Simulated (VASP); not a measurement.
Here is a VASP 6.6.1 calculation.

INCAR

```
  PREC = Accurate
  ENCUT = 520
  EDIFF = 1E-6
  ISMEAR = 0
  SIGMA = 0.15
  LREAL = False
  LASPH = True
  NELM = 100
  ALGO = Normal
  ISIF = 2
  LWAVE = False
  LCHARG = True
  GGA = PS
  LELF = True
  LVHAR = True
  NBANDS = 26
```

Contents of KPOINTS:

```
regular mesh
0
Gamma
  12 12 8
```

POSCAR

```
HgTe
1.0
    3.1495226473     -3.1501420463      0.0000000000
    3.1495226473      3.1501420463      0.0000000000
    0.0000000000      0.0000000000      6.3091036484
Hg Te
2 2
Direct
    0.2498182349      0.7501817651      0.7500000000
    0.7501817651      0.2498182349      0.2500000000
    0.7498667075      0.2501332925      0.7500000000
    0.2501332925      0.7498667075      0.2500000000
```

Potentials or basis: VASP PAW PBE potentials, release 64 (Hg, Te).

Command:

```console
$ cat potpaw_PBE.64/Hg/POTCAR potpaw_PBE.64/Te/POTCAR > POTCAR
$ mpirun -np 1 vasp_std > vasp.out
```

Problem. Predict the band gap on the k mesh.

Solution. Zero (bands 18 and 19 overlap by 2.12 eV).

Problem. Predict the pressure.

Solution. -5.7 GPa.

Caveat: the cell differs from its parent crystal (strain +0.050 along x and y, +0.050 along z); the cell stands under tension; the PAW data sets were made with another functional, which shifts forces and pressure a little; spin-orbit coupling is left out, which moves the levels of the heavy elements.

Timing: the PBEsol single point behind this (4 atoms in its input) took 3.5 min of wall time on one MPI rank of Intel Xeon 6975P-C (Granite Rapids). The host was shared with other jobs, which can slow a run.
